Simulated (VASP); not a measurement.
A run of VASP 6.6.1 is set up as follows.

File INCAR:

```
PREC = Accurate
ENCUT = 520
EDIFF = 1E-7
ISMEAR = -1
SIGMA = 0.05
LREAL = Auto
LASPH = True
NELM = 80
ALGO = Normal
ISIF = 2
LWAVE = False
LCHARG = True
LELF = True
LVHAR = True
NBANDS = 88
```

KPOINTS

```
regular mesh
0
Gamma
  2 2 1
```

Contents of POSCAR:

```
In4Sb4H
1.0
    9.1372340000      0.0000000000      0.0000000000
    0.0000000000      6.4610000000      0.0000000000
    0.0000000000      0.0000000000     19.8529250000
In Sb H
8 8 2
Direct
    0.0000000000      0.0000000000      0.0503704114
    0.7387903166      0.5415879895      0.1658445796
    0.2394378868      0.5392508900      0.1709672504
    0.4999981395      0.0000000000      0.0503704114
    0.5248634324      0.0492183872      0.2765486698
    0.2173195958      0.4583036682      0.3665001505
    0.7231291220      0.5083423619      0.3766145291
    0.9876402421      0.0922767373      0.2767350403
    0.9959688019      0.3085435691      0.1518315311
    0.2499990697      0.7500077387      0.0503704114
    0.7499972092      0.7500077387      0.0503704114
    0.4926107835      0.2893514936      0.1580824992
    0.4842275025      0.2764277976      0.4112794462
    0.7801376215      0.7711344993      0.2800343023
    0.2498896274      0.8114842904      0.2771631888
    0.9762035207      0.2708713821      0.4120198913
    0.8025076298      0.0190527782      0.5216309436
    0.7322566107     -0.0192075530      0.5425094791
```

Potentials or basis: VASP PAW LDA potentials, release 64 (In_d, Sb, H).

Run with:

```console
$ cat potpaw_LDA.64/In_d/POTCAR potpaw_LDA.64/Sb/POTCAR potpaw_LDA.64/H/POTCAR > POTCAR
$ mpirun -np 1 vasp_std > vasp.out
```

**Question.** Predict the band gap on the k mesh.

**Answer.** 0.23 eV (least direct gap 0.34 eV).

**Question.** Predict the largest force.

**Answer.** 1.681 eV/Å.

Forces on the atoms (eV/Å):
```
In   0.098 -0.493  0.869
In  -0.032 -0.289  0.372
In   0.514  0.357  0.164
In  -0.037 -0.432  0.861
In  -0.164 -0.362  0.668
In   0.887  0.819 -0.325
In   0.089 -0.896  0.681
In   0.618 -0.402  0.319
Sb  -0.538 -0.406  0.084
Sb   0.015  0.343 -1.193
Sb  -0.011  0.665 -1.545
Sb  -0.064  0.091 -0.034
Sb  -0.187 -0.339 -0.706
Sb  -0.455  1.477 -0.477
Sb  -0.075  0.237  0.674
Sb  -0.663 -0.386 -0.365
H   -0.725 -0.271  0.441
H    0.731  0.288 -0.487
```

Caveat: the k points lie up to 0.49 Å⁻¹ apart; there is no dipole correction, which matters where the two faces differ; spin-orbit coupling is left out, which moves the levels of the heavy elements.

The LDA single point behind this (18 atoms in its input) needed 11 min on one MPI rank of Intel Xeon 8481C. The host was shared, so the time is rough.
